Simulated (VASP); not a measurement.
Write the native input for VASP 6.6.1 that does the following.

- Task: single point
- Functional: PBE
- Dispersion: D3(BJ)
- Potentials or basis: VASP PAW PBE potentials, release 64 (I, Mg)
- Cutoff: 520 eV
- k mesh: 9 × 9 × 1
- Occupations: gaussian, width 0.05 eV
- Spin: no spin polarisation
- Dipole correction: yes
- Further INCAR settings: ALGO = Normal; EDIFF = 1e-06; NBANDS = 25

The structure of MgI2 lies in POSCAR:

```
MgI2
1.0
    4.1311066717      0.0000000000      0.0000000000
   -2.0655533359      3.5776433235      0.0000000000
    0.0000000000      0.0000000000     24.2265083865
I Mg
4 2
Direct
    0.3333333333      0.6666666667      0.1857469483
    0.6666666667      0.3333333333      0.3244418386
    0.6666666667      0.6666666667      0.4825514101
    1.0000000000      0.3333333333      0.6212433899
    0.0000000000      0.0000000000      0.2551348768
    0.3333333333      0.0000000000      0.5518641394
```

This cell differs from its parent crystal: layers slid over each other, then relaxed in part.

The input as run:

INCAR

```
SYSTEM = MgI2
PREC = Accurate ; ENCUT = 520
EDIFF = 1E-6 ; ISMEAR = 0
SIGMA = 0.05 ; LREAL = .FALSE.
LASPH = .TRUE. ; NELM = 100
ALGO = Normal ; ISIF = 2
LWAVE = .FALSE. ; LCHARG = .FALSE.
LDIPOL = .TRUE. ; IDIPOL = 3
DIPOL = 0.5 0.5 0.403 ; GGA = PE
IVDW = 12 ; NBANDS = 25
```

KPOINTS

```
Automatic mesh
0
G
  9 9 1
  0 0 0
```

Potentials or basis: VASP PAW PBE potentials, release 64 (I, Mg).

Run with:

```bash
$ cat potpaw_PBE.64/I/POTCAR potpaw_PBE.64/Mg/POTCAR > POTCAR
$ mpirun -np 1 vasp_std > vasp.out
```

Results of the run:

```json
{
 "Largest force": "0.043 eV/Å",
 "Band gap on the k mesh": "3.55 eV (least direct gap 3.93 eV)",
 "Dispersion energy per atom": "-0.266 eV"
}
```

Caveat: the cell differs from its parent crystal (layers slid over each other, then relaxed in part); spin-orbit coupling is left out, which moves the levels of the heavy elements.

It took 7.4 min on 1 thread of Oxide Virtual Turin-like Processor, with other jobs on the host, peak memory 0.61 GiB.
